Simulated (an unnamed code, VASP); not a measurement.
**GaN: VASP beside the unnamed code**

Contents of INCAR:

```
  PREC = Accurate
  ENCUT = 520
  EDIFF = 1E-6
  ISMEAR = 0
  SIGMA = 0.05
  LREAL = False
  LASPH = True
  NELM = 100
  ALGO = Normal
  ISIF = 2
  LWAVE = False
  LCHARG = False
  GGA = PE
  NBANDS = 46
```

Contents of KPOINTS:

```
Automatic mesh
0
Gamma
  8 8 3
```

File POSCAR:

```
GaN
1.0
   -2.2742384928     -2.2742384928      0.0000000000
    2.2742384928     -2.2742384928      0.0000000000
    0.0000000000      0.0000000000     11.0969539710
Ga N
4 4
Direct
    0.5000000000      0.5000000000      0.1537069428
    0.0000000000      0.0000000000      0.3586495333
    0.5000000000      0.5000000000      0.5635921237
    0.0000000000      0.0000000000      0.7685347141
    0.5000000000      0.0000000000      0.2561782380
    0.0000000000      0.5000000000      0.4611208285
    0.5000000000      0.0000000000      0.6660634189
    0.0000000000      0.5000000000      0.0512356476
```

Input for the unnamed code:

```yaml
crystal:
  lattice:
    - [-2.2742384928, -2.2742384928, 0.0]
    - [2.2742384928, -2.2742384928, 0.0]
    - [0.0, 0.0, 11.096953971]
  atoms:
    - { symbol: Ga, position: [0.5, 0.5, 0.1537069428] }
    - { symbol: Ga, position: [0.0, 0.0, 0.3586495333] }
    - { symbol: Ga, position: [0.5, 0.5, 0.5635921237] }
    - { symbol: Ga, position: [0.0, 0.0, 0.7685347141] }
    - { symbol: "N", position: [0.5, 0.0, 0.256178238] }
    - { symbol: "N", position: [0.0, 0.5, 0.4611208285] }
    - { symbol: "N", position: [0.5, 0.0, 0.6660634189] }
    - { symbol: "N", position: [0.0, 0.5, 0.0512356476] }
basis:
  ecutwfc: 420
kpoints:
  mp_grid: { grid: [8, 8, 3] }
hamiltonian:
  xc: pbe
scf:
  occupations: { method: gaussian, width: 0.05 }
output:
  forces: true
  stress: true
  eigenvalues: true
```

Alike in both runs: task single point; functional PBE; k mesh 8 × 8 × 3; occupations gaussian, width 0.05 eV; no spin polarisation.

|  | VASP | unnamed code |
| --- | --- | --- |
| version | VASP 6.6.1 | unnamed code |
| potentials or method | VASP PAW PBE potentials, release 64 (Ga_d, N), cutoff 520 eV | scalar-relativistic, plane waves, PAW |
| valence electrons in the cell | 72 | 72 |

|  | VASP | unnamed code | unnamed code less VASP |
| --- | --- | --- | --- |
| gap on the k mesh at the Fermi level (eV) | none | none | - |
| pressure (GPa) | -1.5 | -1.5 | -0.06 |
| traceless stress, the component that is largest in VASP (GPa) | -2.33 | -2.33 | +0.001 |
| rms of the force components (eV/Å) | 0.543 | 0.541 | -0.0017 |

Atom by atom the forces differ by 0.007 eV/Å (rms over components). A gap of «none» marks a metal or a gap that the smearing closes.

Time and hardware:

- unnamed code: 12 s of wall time on 2 threads of an Arm Neoverse V2, started by `dft run input.yaml --threads 2 --pin off --max-ram 5120MiB --backend cpu --events-out ev --progress --plain --runs-dir out`.

Each run was timed once on a shared host, so it is rough. A run may also have computed things that aren't shown. The unnamed code was a development build. These times show the scale of the cost.
